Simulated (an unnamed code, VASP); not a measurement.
**Two plane-wave programs on ZrO2**

File INCAR:

```
  ALGO = Normal
  EDIFF = 1E-6
  ENCUT = 600
  GGA = PE
  GGA_COMPAT = False
  ISIF = 2
  ISMEAR = 0
  LASPH = True
  LCHARG = False
  LREAL = False
  LWAVE = False
  NBANDS = 19
  NELM = 120
  PREC = Accurate
  SIGMA = 0.05
```

File KPOINTS:

```
k-points
0
Gamma
  12 12 12
```

The input POSCAR:

```
ZrO2
1.0
    0.0000000000      2.5349984244      2.5349984244
    2.5349984244      0.0000000000      2.5349984244
    2.5349984244      2.5349984244      0.0000000000
Zr O
1 2
Direct
    0.0000000000      0.0000000000      0.0000000000
    0.2500000000      0.2500000000      0.2500000000
    0.7500000000      0.7500000000      0.7500000000
```

Input for the unnamed code:

```yaml
crystal:
  lattice:
    - [0.0, 2.5349984244, 2.5349984244]
    - [2.5349984244, 0.0, 2.5349984244]
    - [2.5349984244, 2.5349984244, 0.0]
  atoms:
    - { symbol: Zr, position: [0.0, 0.0, 0.0] }
    - { symbol: O, position: [0.25, 0.25, 0.25] }
    - { symbol: O, position: [0.75, 0.75, 0.75] }
basis:
  ecutwfc: 420
  ecutrho_ratio: 4
kpoints:
  mp_grid: { grid: [12, 12, 12] }
hamiltonian:
  xc: pbe
scf:
  occupations: { method: gaussian, width: 0.05 }
output:
  forces: true
  stress: true
  eigenvalues: true
  eigenstates:
    nscf_kmesh: { grid: [20, 20, 20] }
    de_dk: true
    e_range: [-2.5, 5.892698892173]
  write_density: true
  write_potential: true
  elf: true
  volumetric_format: npy
```

Alike in both runs: task single point; functional PBE; k mesh 12 × 12 × 12; occupations gaussian, width 0.05 eV; no spin polarisation.

|  | VASP | unnamed code |
| --- | --- | --- |
| version | VASP 6.6.1 | unnamed code |
| potentials or method | VASP PAW PBE potentials, release 64 (Zr_sv, O) | scalar-relativistic, plane waves, PAW |
| plane-wave cutoff (eV) | 600 | 420 |
| valence electrons in the cell | 24 | 24 |

VASP gave:

| Item | Value |
| --- | --- |
| gap on the k mesh at the Fermi level (eV) | 3.39 |
| least direct gap on the mesh (eV) | 3.84 |
| pressure (GPa) | 6.9 |

Task: Which values does the unnamed code return?

Result: gap on the k mesh at the Fermi level (eV): 3.39; least direct gap on the mesh (eV): 3.84; pressure (GPa): 6.8.

Run times:

- unnamed code: 2.6 s of wall time on 4 threads of an Intel Xeon Platinum 8259CL (Skylake/Cascade Lake), started by `dft run input.yaml --threads 4 --pin off --max-ram 9216MiB --backend cpu --events-out ev --progress --plain --runs-dir out`.

Each time is that of a single run on a shared host, so it is rough. A run may also have computed things that aren't shown. The unnamed code was a development build. These times show the scale of the cost.
